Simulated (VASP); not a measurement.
# Hf4Si4HO16 (a cell with a defect) in VASP: a series of runs

Aim: see how the results for Hf4Si4HO16 (a cell with a defect) move with the level of theory and the settings. Levels: LDA, PBE. Tasks: single point.

Everything below comes from runs of VASP 6.6.1. Logs are shortened: lines on timing, memory, paths and dates and some standing lists are left out, and cuts for length are marked.

## 1. The cell of the first run

The cell holds a defect, 25 atoms: a = 6.647 Å, b = 6.647 Å, c = 6.015 Å, α = 90.00°, β = 90.00°, γ = 90.00°.

## 2. Single point, LDA

Contents of INCAR:

```
SYSTEM = Hf4Si4HO16
ALGO     = Normal         ! electronic algorithm
EDIFF    = 1E-6           ! SCF threshold, eV
ENCUT    = 520            ! plane-wave cutoff, eV
GGA_COMPAT= .FALSE.      
ISIF     = 2              ! what is computed and relaxed
ISMEAR   = -1             ! smearing method
LASPH    = .TRUE.         ! aspherical terms in the spheres
LCHARG   = .TRUE.         ! write CHGCAR
LELF     = .TRUE.         ! ELF
LREAL    = .FALSE.        ! projectors in reciprocal space
LVHAR    = .TRUE.       
LWAVE    = .FALSE.        ! write WAVECAR
NBANDS   = 94             ! bands
NELECT   = 154.0        
NELM     = 120            ! most SCF steps
PREC     = Accurate       ! precision mode
SIGMA    = 0.01           ! smearing width, eV
```

Contents of KPOINTS:

```
Automatic mesh
0
Gamma
  1 1 1
  0.25 0.25 0.25
```

Contents of POSCAR:

```
Hf4Si4HO16
1.0
    6.6465279248      0.0000000000      0.0000000000
    0.0000000000      6.6465279248      0.0000000000
    0.0000000000      0.0000000000      6.0147349639
Hf Si O H
4 4 16 1
Direct
   -0.0026203710      0.0023997724      0.0068188491
    0.4803020047      0.4938372437      0.4890012875
    0.0201965510      0.4932542854      0.2662526834
    0.5046634169      0.0016178481      0.7471166956
   -0.0051927501      0.5143539237      0.7614573164
    0.5039937030     -0.0007743917      0.2511452809
   -0.0020170022     -0.0013205103      0.5030333090
    0.5062209591      0.5131044352     -0.0068216487
   -0.0051000523      0.8159818795      0.3230762813
    0.4866736469      0.3230346229      0.8177078406
    0.1829670318      0.5712478093      0.6001184502
    0.6797532234      0.0023198213      0.0616497931
    0.3140232826      0.0096755722      0.0770898083
    0.8203770610      0.4880209732      0.5720828713
   -0.0310056640      0.1749491689      0.3161472491
    0.5255387768      0.6914492362      0.8083119466
    0.3167658116      0.5655039083      0.1544508560
    0.8216865871      0.0006411963      0.6918906074
   -0.0253871346      0.6913289941      0.9477976126
    0.5337938552      0.1748713118      0.4385119524
    0.0140665188      0.3231961420      0.9358206729
    0.5052658087      0.8153614728      0.4298606553
    0.1874617330      0.0088615715      0.6779906614
    0.6803616954      0.4871717960      0.1828303824
    0.2494683045      0.3299363607      0.3839995997
```

Potentials or basis: VASP PAW LDA potentials, release 64 (Hf_pv, Si, O, H).

On the command line:

```
$ cat potpaw_LDA.64/Hf_pv/POTCAR potpaw_LDA.64/Si/POTCAR potpaw_LDA.64/O/POTCAR potpaw_LDA.64/H/POTCAR > POTCAR
$ mpirun -np 1 vasp_std > vasp.out
```

OUTCAR:

```text
SYSTEM = Hf4Si4HO16
   EDIFF = 1E-6
   ENCUT = 520
   ISIF = 2
   ISMEAR = -1
   LASPH = .TRUE.
   LREAL = .FALSE.
   NELECT = 154.0
   NELM = 120
   PREC = Accurate

 ion  position               nearest neighbor table
   1  0.997  0.002  0.007-  19 2.10  12 2.14  13 2.15  21 2.18  15 2.19  18 2.23   9 2.27  23 2.35
                             7 2.98   7 3.03   3 3.62   4 3.63   4 3.72   3 3.73
   2  0.480  0.494  0.489-  25 1.98  11 2.15  20 2.17  22 2.17  24 2.27  10 2.28  14 2.32  17 2.34
                            16 2.35   8 2.99   8 3.04   3 3.34   4 3.62   4 3.72   3 3.83
   3  0.020  0.493  0.266-  25 2.00  17 2.14  15 2.16   9 2.18  14 2.27  21 2.29  24 2.31  11 2.34
                            19 2.34   5 2.99   5 3.04   2 3.34   1 3.62   1 3.73   2 3.83
   4  0.505  0.002  0.747-  16 2.10  18 2.13  23 2.15  10 2.18  20 2.19  12 2.22  22 2.27  13 2.36
                             6 2.98   6 3.03   2 3.62   1 3.63   1 3.72   2 3.72
   5  0.995  0.514  0.761-  11 1.63  19 1.63  14 1.63  21 1.65   3 2.99   3 3.04
   6  0.504  0.999  0.251-  22 1.63  12 1.63  20 1.63  13 1.64   4 2.98   4 3.03
   7  0.998  0.999  0.503-   9 1.63  18 1.63  15 1.64  23 1.64   1 2.98   1 3.03
   8  0.506  0.513  0.993-  17 1.63  16 1.63  24 1.63  10 1.65   2 2.99   2 3.04
   9  0.995  0.816  0.323-   7 1.63   3 2.18   1 2.27
  10  0.487  0.323  0.818-   8 1.65   4 2.18   2 2.28
  11  0.183  0.571  0.600-   5 1.63   2 2.15   3 2.34
  12  0.680  0.002  0.062-   6 1.63   1 2.14   4 2.22
  13  0.314  0.010  0.077-   6 1.64   1 2.15   4 2.36
  14  0.820  0.488  0.572-   5 1.63   3 2.27   2 2.32
[... 8 lines left out ...]
  23  0.187  0.009  0.678-   7 1.64   4 2.15   1 2.35
  24  0.680  0.487  0.183-   8 1.63   2 2.27   3 2.31
  25  0.249  0.330  0.384-   2 1.98   3 2.00

  LATTYP: Found a simple tetragonal cell.
 ALAT       =     6.6465279248
 C/A-ratio  =     0.9049439094

  Lattice vectors:

 A1 = (   6.6465279248,   0.0000000000,   0.0000000000)
 A2 = (   0.0000000000,   6.6465279248,   0.0000000000)
 A3 = (   0.0000000000,   0.0000000000,   6.0147349639)

Analysis of symmetry for initial positions (statically):
=====================================================================
 Subroutine PRICEL returns:
 Original cell was already a primitive cell.

 Routine SETGRP: Setting up the symmetry group for a
 simple tetragonal supercell.

 Subroutine GETGRP returns: Found  1 space group operations
 (whereof  1 operations were pure point group operations)
 out of a pool of 16 trial point group operations.

The static configuration has the point symmetry C_1 .

Analysis of symmetry for dynamics (positions and initial velocities):
=====================================================================
 Subroutine PRICEL returns:
 Original cell was already a primitive cell.

 Routine SETGRP: Setting up the symmetry group for a
 simple tetragonal supercell.

 Subroutine GETGRP returns: Found  1 space group operations
 (whereof  1 operations were pure point group operations)
 out of a pool of 16 trial point group operations.

The dynamic configuration has the point symmetry C_1 .

 Subroutine INISYM returns: Found  1 space group operations
 (whereof  1 operations are pure point group operations),
 and found     1 'primitive' translations

----------------------------------------------------------------------------------------

                                     Primitive cell

  volume of cell :     265.7089

  direct lattice vectors                    reciprocal lattice vectors
     6.646527925  0.000000000  0.000000000     0.150454495  0.000000000  0.000000000
     0.000000000  6.646527925  0.000000000     0.000000000  0.150454495  0.000000000
     0.000000000  0.000000000  6.014734964     0.000000000  0.000000000  0.166258365

  length of vectors
     6.646527925  6.646527925  6.014734964     0.150454495  0.150454495  0.166258365

  position of ions in fractional coordinates (direct lattice)
     0.997379629  0.002399772  0.006818849
     0.480302005  0.493837244  0.489001288
     0.020196551  0.493254285  0.266252683
     0.504663417  0.001617848  0.747116696
     0.994807250  0.514353924  0.761457316
     0.503993703  0.999225608  0.251145281
[... 17 lines left out ...]
     0.680361695  0.487171796  0.182830382
     0.249468304  0.329936361  0.383999600

  ion indices of the primitive-cell ions
   primitive index   ion index
                 1           1
                 2           2
                 3           3
                 4           4
                 5           5
                 6           6
[... 17 lines left out ...]
                24          24
                25          25

----------------------------------------------------------------------------------------

 KPOINTS: Automatic mesh

Automatic generation of k-mesh.
 Grid dimensions read from file:
 generate k-points for:    1    1    1

 Generating k-lattice:

  Cartesian coordinates                     Fractional coordinates (reciprocal lattice)
     0.150454495  0.000000000  0.000000000     1.000000000  0.000000000  0.000000000
     0.000000000  0.150454495  0.000000000     0.000000000  1.000000000  0.000000000
     0.000000000  0.000000000  0.166258365     0.000000000  0.000000000  1.000000000

  Length of vectors
     0.150454495  0.150454495  0.166258365

  Shift w.r.t. Gamma in fractional coordinates (k-lattice)
     0.250000000  0.250000000  0.250000000

 Subroutine IBZKPT returns following result:
 ===========================================

 Found      4 irreducible k-points:

 Following reciprocal coordinates:
            Coordinates               Weight
  0.250000  0.250000  0.250000      2.000000
 -0.250000  0.250000  0.250000      2.000000
 -0.250000 -0.250000  0.250000      2.000000
  0.250000 -0.250000  0.250000      2.000000
   k-points           NKPTS =      4   k-points in BZ     NKDIM =      4   number of bands    NBANDS=     94
   number of dos      NEDOS =    301   number of ions     NIONS =     25
   total plane-waves  NPLWV = 120000
   dimension x,y,z NGX =    50 NGY =   50 NGZ =   48
   dimension x,y,z NGXF=   100 NGYF=  100 NGZF=   96
   ions per type =               4   4  16   1
   NGX,Y,Z   is equivalent  to a cutoff of  12.51, 12.51, 13.27 a.u.
   NGXF,Y,Z  is equivalent  to a cutoff of  25.01, 25.01, 26.53 a.u.
 SYSTEM =  Hf4Si4HO16
   PREC   = accura    normal or accurate (medium, high low for compatibility)
   ISTART =      0    job   : 0-new  1-cont  2-samecut
   ICHARG =      2    charge: 1-file 2-atom 10-const
   ISPIN  =      1    spin polarized calculation?
   LNONCOLLINEAR =      F non collinear calculations
   LSORBIT =      F    spin-orbit coupling
   LASPH  =      T    aspherical Exc in radial PAW
   ENCUT  =  520.0 eV  38.22 Ry    6.18 a.u.  12.36 12.36 11.18*2*pi/ulx,y,z
   NELM   =    120;   NELMIN=  2; NELMDL= -5     # of ELM steps
   EDIFF  = 0.1E-05   stopping-criterion for ELM
   LREAL  =      F    real-space projection
   EDIFFG = 0.1E-04   stopping-criterion for IOM
   NSW    =      0    number of steps for IOM
   IBRION =     -1    ionic relax: 0-MD 1-quasi-New 2-CG
   NFREE  =      0    steps in history (QN), initial steepest desc. (CG)
   ISIF   =      2    stress and relaxation
   ISYM   =      2    0-nonsym 1-usesym 2-fastsym
   POTIM  = 0.5000    time-step for ionic-motion
   TEBEG  =    0.0;   TEEND  =   0.0 temperature during run
   PSTRESS=    0.0 pullay stress
   NELECT =     154.0000    total number of electrons
   NUPDOWN=      -1.0000    fix difference up-down
   EMIN   =  10.00;   EMAX   =-10.00  energy-range for DOS
   EFERMI =   0.00;   METHOD = LEGACY
   ISMEAR =    -1;   SIGMA  =   0.01  broadening in eV -4-tet -1-fermi 0-gaus
   EFERMI_NEDOS =   21; number of points for ismear=-14 and -15
   IALGO  =     38    algorithm
   IMIX   =      4    mixing-type and parameters
     AMIX     =   0.40;   BMIX     =  1.00
     AMIX_MAG =   1.60;   BMIX_MAG =  1.00
  volume/ion in A,a.u.               =      10.63        71.72
  Fermi-wavevector in a.u.,A,eV,Ry     =   1.364938  2.579359 25.348423  1.863057
  Thomas-Fermi vector in A             =   2.491210
   LORBIT       =      0    0 simple, 1 ext, 2 COOP (PROOUT), +10 PAW based schemes
   GGA     = CA    functional components
   LHFCALC =     F    Hartree Fock is set to
   AEXX    =    0.0000 exact exchange contribution
   IVDW    =     0    specifies the selected vdW correction
   LEPSILON=     F    determine dielectric tensor
   LRPA    =     F    only Hartree local field effects (RPA)
 non-spin polarized calculation
  energy-cutoff  :      520.00
  volume of cell :      265.71
 maximum number of plane-waves:      7149
 NGX is ok and might be reduce to    50
   NGX = 25   NGY = 25   NGZ = 23

 number of electron     154.0000018 magnetization

 Free energy of the ion-electron system (eV)
  ---------------------------------------------------
  ext. energy  EPLUGINS =         0.00000000
  ---------------------------------------------------
  free energy    TOTEN  =      -232.29490295 eV

  energy without entropy =     -232.29490295  energy(sigma->0) =     -232.29490295

 E-fermi :   4.9527     XC(G=0): -11.5731

 val. band max:        4.6593842859   @ k =  -0.2500  -0.2500   0.2500
 cond. band min:       8.0524259802   @ k =   0.2500   0.2500   0.2500
 fundamental gap:      3.3930416943
 Fermi energy:         4.9527428254

 k-point     1 :       0.2500    0.2500    0.2500
  band No.  band energies     occupation
      1     -26.4852      2.00000
      2     -26.4378      2.00000
      3     -26.4105      2.00000
      4     -26.3945      2.00000
      5     -26.3854      2.00000
      6     -26.3306      2.00000
[... 81 lines left out ...]
     88       9.6941      0.00000
     89       9.8731      0.00000

 k-point     2 :      -0.2500    0.2500    0.2500
  band No.  band energies     occupation
      1     -26.4854      2.00000
      2     -26.4368      2.00000
      3     -26.4117      2.00000
      4     -26.3968      2.00000
      5     -26.3825      2.00000
      6     -26.3308      2.00000
[... 81 lines left out ...]
     88       9.7674      0.00000
     89       9.8478      0.00000

 k-point     3 :      -0.2500   -0.2500    0.2500
  band No.  band energies     occupation
      1     -26.4853      2.00000
      2     -26.4373      2.00000
      3     -26.4114      2.00000
      4     -26.3943      2.00000
      5     -26.3851      2.00000
      6     -26.3305      2.00000
[... 81 lines left out ...]
     88       9.7639      0.00000
     89       9.8438      0.00000

 k-point     4 :       0.2500   -0.2500    0.2500
  band No.  band energies     occupation
      1     -26.4852      2.00000
      2     -26.4372      2.00000
      3     -26.4107      2.00000
      4     -26.3974      2.00000
      5     -26.3825      2.00000
      6     -26.3309      2.00000
[... 81 lines left out ...]
     88       9.6948      0.00000
     89       9.8739      0.00000
 [bands above 89 left out]

------------------------ aborting loop because EDIFF is reached ----------------------------------------

  FORCE on cell =-STRESS in cart. coord.  units (eV):
  Direction    XX          YY          ZZ          XY          YZ          ZX
  --------------------------------------------------------------------------------------
  -------------------------------------------------------------------------------------
  Total      -10.5079555     -5.6808149     -9.7630744     -0.0449365      0.2713514     -3.3273989
  in kB      -63.3610905    -34.2542968    -58.8695911     -0.2709588      1.6362006    -20.0636195
  external PRESSURE =     -52.1616595 kB  Pullay stress =       0.0000000 kB

 VOLUME and BASIS-vectors are now :
 -----------------------------------------------------------------------------
  energy-cutoff  :      520.00
  volume of cell :      265.71
      direct lattice vectors                 reciprocal lattice vectors
     6.646527925  0.000000000  0.000000000     0.150454495  0.000000000  0.000000000
     0.000000000  6.646527925  0.000000000     0.000000000  0.150454495  0.000000000
     0.000000000  0.000000000  6.014734964     0.000000000  0.000000000  0.166258365

 POSITION                                       TOTAL-FORCE (eV/Angst)
 -----------------------------------------------------------------------------------
      6.62911      0.01595      0.04101        -0.059664     -0.065055      0.068412
      3.19234      3.28230      2.94121         0.070243      0.088394      0.044456
      0.13424      3.27843      1.60144        -0.120986      0.188531     -0.023205
      3.35426      0.01075      4.49371         0.011975      0.020840     -0.053675
      6.61201      3.41867      4.57996        -0.017708      0.076697     -0.009822
      3.34981      6.64138      1.51057         0.013319      0.008300      0.012198
[... 17 lines left out ...]
      4.52204      3.23800      1.09968        -0.072208      0.062203      0.154712
      1.65810      2.19293      2.30966         0.028736      0.067571     -0.035497
 -----------------------------------------------------------------------------------
    total drift:                               -0.000104      0.001266     -0.000603

  FREE ENERGIE OF THE ION-ELECTRON SYSTEM (eV)
  ---------------------------------------------------
  free  energy   TOTEN  =      -232.2949029463 eV

  energy  without entropy=     -232.2949029463  energy(sigma->0) =     -232.29490295
```

Wall time 4.9 min (1 thread of Intel Xeon 8481C, shared host); peak memory 0.31 GiB.

What came out:

| Property | Result |
| --- | --- |
| Free energy | -232.2949 eV |
| Largest force | 0.352 eV/Å |

Forces in eV/Å, atoms in the order of the input:
```
Hf  -0.060 -0.065  0.068
Hf   0.070  0.088  0.044
Hf  -0.121  0.189 -0.023
Hf   0.012  0.021 -0.054
Si  -0.018  0.077 -0.010
Si   0.013  0.008  0.012
Si  -0.012 -0.019  0.009
Si   0.017  0.043  0.019
O    0.068 -0.044 -0.192
O    0.013 -0.041 -0.226
O    0.078 -0.222 -0.215
O    0.045 -0.019 -0.232
O   -0.072 -0.051 -0.175
O    0.080  0.035 -0.171
O    0.114  0.012 -0.234
O   -0.107  0.082 -0.170
O   -0.048 -0.214  0.276
O   -0.031  0.007  0.245
O    0.124  0.088  0.140
O   -0.149 -0.018  0.185
O   -0.006 -0.047  0.220
O   -0.032 -0.012  0.214
O    0.064 -0.026  0.151
O   -0.072  0.062  0.155
H    0.029  0.068 -0.035
```

Levels at points of the mesh, in eV from the Fermi level:
| k point | band 74 | band 75 | band 76 | band 77 | band 78 | band 79 | band 80 | band 81 |
| --- | --- | --- | --- | --- | --- | --- | --- | --- |
| (0.25, 0.25, 0.25) | -2.55 | -2.37 | -2.24 | -0.30 | 3.10 | 3.25 | 3.40 | 3.69 |

Caveat: the cell carries a net charge on a neutralising background, which shifts energy and pressure; the cell is charged against a uniform background, so pressure and absolute levels hang on convention; spin-orbit coupling is left out, which moves the levels of the heavy elements.

## 3. Single point, PBE

Contents of INCAR:

```
SYSTEM = Hf4Si4HO16
  ALGO = Normal
  EDIFF = 1E-6
  ENCUT = 520
  GGA = PE
  GGA_COMPAT = .FALSE.
  ISIF = 2
  ISMEAR = -1
  LASPH = .TRUE.
  LCHARG = .FALSE.
  LREAL = .FALSE.
  LWAVE = .FALSE.
  NBANDS = 94
  NELECT = 154.0
  NELM = 120
  PREC = Accurate
  SIGMA = 0.01
```

Contents of KPOINTS:

```
k-points
0
G
  1 1 1
  0 0 0
```

POSCAR is that of step 2.

Potentials or basis: VASP PAW PBE potentials, release 64 (Hf_pv, Si, O, H).

On the command line:

```
$ cat potpaw_PBE.64/Hf_pv/POTCAR potpaw_PBE.64/Si/POTCAR potpaw_PBE.64/O/POTCAR potpaw_PBE.64/H/POTCAR > POTCAR
$ mpirun -np 1 vasp_gam > vasp.out
```

Run time: 78 s. Hardware: 1 thread of Intel Xeon (Emerald Rapids), shared host; peak memory 0.33 GiB.

Results (log left out):

```
Free energy   : -208.9190 eV
Largest force : 0.694 eV/Å
```

Forces on the atoms (eV/Å):
```
Hf   0.235 -0.034  0.016
Hf  -0.632 -0.108  0.266
Hf   0.582 -0.023 -0.225
Hf  -0.272  0.032 -0.009
Si   0.012  0.004  0.155
Si  -0.018  0.033 -0.056
Si   0.018  0.010  0.075
Si  -0.008 -0.021 -0.145
O   -0.020 -0.284  0.432
O   -0.105 -0.119  0.526
O    0.465  0.117  0.317
O    0.295 -0.057  0.374
O   -0.288  0.004  0.585
O   -0.076 -0.111  0.078
O   -0.397  0.407  0.363
O    0.164  0.136  0.445
O   -0.431  0.094 -0.272
O   -0.287 -0.045 -0.371
O   -0.152  0.141 -0.449
O    0.375  0.383 -0.401
O    0.113 -0.114 -0.546
O    0.047 -0.249 -0.426
O    0.284  0.029 -0.607
O    0.081 -0.075 -0.103
H    0.015 -0.150 -0.021
```

Levels at points of the mesh, in eV from the Fermi level:
```csv
k point,band 74,band 75,band 76,band 77,band 78,band 79,band 80,band 81
"(0.00, 0.00, 0.00)",-2.34,-2.22,-1.94,-0.36,3.51,3.71,3.80,3.84
```

Caveat: the k points lie up to 1.04 Å⁻¹ apart, too coarse for converged energies, forces and pressures; the cell carries a net charge on a neutralising background, which shifts energy and pressure; the cell is charged against a uniform background, so pressure and absolute levels hang on convention; spin-orbit coupling is left out, which moves the levels of the heavy elements.
